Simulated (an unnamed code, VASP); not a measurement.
One calculation of Ir, two programs

File POSCAR:

```
Ir
1.0
   -1.5236668997      1.5236668997      1.5236668997
    1.5236668997     -1.5236668997      1.5236668997
    1.5236668997      1.5236668997     -1.5236668997
Ir
1
Direct
    0.0000000000      0.0000000000      0.0000000000
```

Contents of INCAR.step1:

```
SYSTEM = Ir
  ALGO = Normal
  EDIFF = 1E-5
  EDIFFG = -0.005
  ENCUT = 620
  GGA = PE
  GGA_COMPAT = .False.
  IBRION = 2
  ISIF = 3
  ISMEAR = -1
  LASPH = .True.
  LCHARG = .False.
  LREAL = .False.
  LWAVE = .True.
  NELM = 120
  NELMIN = 4
  NSW = 100
  PREC = Accurate
  SIGMA = 0.1
```

File INCAR.step2:

```
SYSTEM = Ir
  ALGO = Normal
  EDIFF = 1E-7
  EDIFFG = -0.01
  ENCUT = 620
  GGA_COMPAT = .False.
  IBRION = 2
  ISIF = 3
  ISMEAR = -1
  ISTART = 1
  LASPH = .True.
  LCHARG = .False.
  LMIXTAU = .True.
  LREAL = .False.
  LWAVE = .False.
  METAGGA = R2SCAN
  NELM = 120
  NELMIN = 4
  NSW = 80
  PREC = Accurate
  SIGMA = 0.1
```

The input KPOINTS:

```
k-points
0
Gamma
  14 14 14
  0 0 0
```

Input for the unnamed code:

```yaml
crystal:
  lattice:
    - [-1.5236668997, 1.5236668997, 1.5236668997]
    - [1.5236668997, -1.5236668997, 1.5236668997]
    - [1.5236668997, 1.5236668997, -1.5236668997]
  atoms:
    - { symbol: Ir, position: [0.0, 0.0, 0.0] }
hamiltonian:
  xc: r2scan
  pseudopotentials:
    kind: paw
    paw:
      Ir: "pseudopotentials/Ir.paw"
basis:
  ecutwfc: 500
  fft_grid_basis: typed
kpoints:
  mp_grid: { grid: [14, 14, 14], shift: [0, 0, 0] }
magnetization:
  spin_polarized: false
scf:
  occupations: { method: fermi_dirac, width: 0.1 }
relax:
  max_steps: 60
  f_tol: 0.01
  cell: {}
output:
  write_density: true
  write_potential: true
  elf: true
  volumetric_format: npy
```

Alike in both runs: task relaxation of cell and atoms; functional r2SCAN; k mesh 14 × 14 × 14; occupations fermi-dirac, width 0.1 eV; no spin polarisation.

```csv
,VASP,unnamed code
version,VASP 6.6.1,unnamed code
potentials or method,"VASP PAW PBE potentials, release 64 (Ir_sv_GW)","plane waves (500 eV) with PAW, scalar-relativistic"
plane-wave cutoff (eV),620,500
valence electrons in the cell,17,17
```

The unnamed code gave:

* relaxed volume (Å³/atom): 14.73
* relaxed length of the cell vector where the two differ most in proportion (Å): 2.674

Question: Estimate VASP's values.

Answer: Relaxed volume (Å³/atom): 14.68; relaxed length of the cell vector where the two differ most in proportion (Å): 2.672.

VASP's potentials were made for PBE, not for r2SCAN.

Spin-orbit coupling is off throughout.

Time and hardware:

- unnamed code: 22 s of wall time on 1 thread of an Intel Xeon Platinum 8259CL (Skylake/Cascade Lake), started by `dft run input.yaml --threads 1 --pin off --max-ram 3584MiB --backend cpu --events-out ev --progress --plain --runs-dir out`.

Each run was timed once on a host shared with other jobs, which can slow it. The unnamed code's time covers its whole relaxation, of 5 steps. The unnamed code was a development build.
